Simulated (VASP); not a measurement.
Crystal: Sn2As3.

```
Sn As
1.0
     7.98344    0.00000    0.00000
     0.00000    7.98344    0.00000
     0.00000    0.00000    3.66976
Sn As
4 6
Direct
  0.33400 0.83400 0.00000
  0.16600 0.33400 0.00000
  0.66600 0.16600 0.00000
  0.83400 0.66600 0.00000
  0.00000 0.00000 0.00000
  0.50000 0.50000 0.00000
  0.13364 0.63364 0.50000
  0.36636 0.13364 0.50000
  0.86636 0.36636 0.50000
  0.63364 0.86636 0.50000
```

| Item | Value |
| --- | --- |
| Program | VASP 6.6.1 |
| Task | relaxation of cell and atoms |
| Functional | PBE |
| Potentials or basis | VASP PAW PBE potentials, release 64 (Sn_d, As) |
| Cutoff | 600 eV |
| k mesh | 2 × 2 × 6 |
| Occupations | gaussian, width 0.1 eV |
| Spin | no spin polarisation |

At the start: pressure -0.2 GPa; volume 23.39 Å³/atom.

**Question.** Where does the relaxation end?

**Answer.** Over 7 steps the energy falls by 2.9 meV/atom and the volume is 23.36 Å³/atom (-0.1 %); space group P4/mbm (No. 127, to 0.1 Å) before and after.

Step by step:
```
step  energy change (eV)  largest force (eV/Å)  pressure (GPa)  volume (Å³)
   1              0.0000                0.1882           -0.16       233.89
   2             -0.0094                0.1562            0.04       233.11
   3             -0.0189                0.0602            0.60       231.11
   4             -0.0242                0.0494            0.25       232.34
   5             -0.0256                0.0712           -0.03       233.39
   6             -0.0269                0.0620           -0.04       233.45
   7             -0.0288                0.0373           -0.10       233.63
```

Final structure:
```xyz
10
Lattice="7.9195 0.0000 0.0000 0.0000 7.9195 0.0000 0.0000 0.0000 3.7251" Properties=species:S:1:pos:R:3 pbc="T T T"
Sn    2.6323    6.5921    0.0000
Sn    1.3274    2.6323    0.0000
Sn    5.2872    1.3274    0.0000
Sn    6.5921    5.2872    0.0000
As    0.0000    0.0000    0.0000
As    3.9598    3.9598    0.0000
As    1.0947    5.0545    1.8625
As    2.8651    1.0947    1.8625
As    6.8248    2.8651    1.8625
As    5.0545    6.8248    1.8625
```

Caveat: the k points lie up to 0.40 Å⁻¹ apart in the final cell, too coarse for converged energies and pressures of a metal.

Timing: the PBE cell relaxation behind this (10 atoms in its input) took 8 min on one MPI rank of Intel Xeon 6975P-C (Granite Rapids). Launch command: `mpirun -np 1 vasp_std > vasp.out`. The host was shared with other jobs.
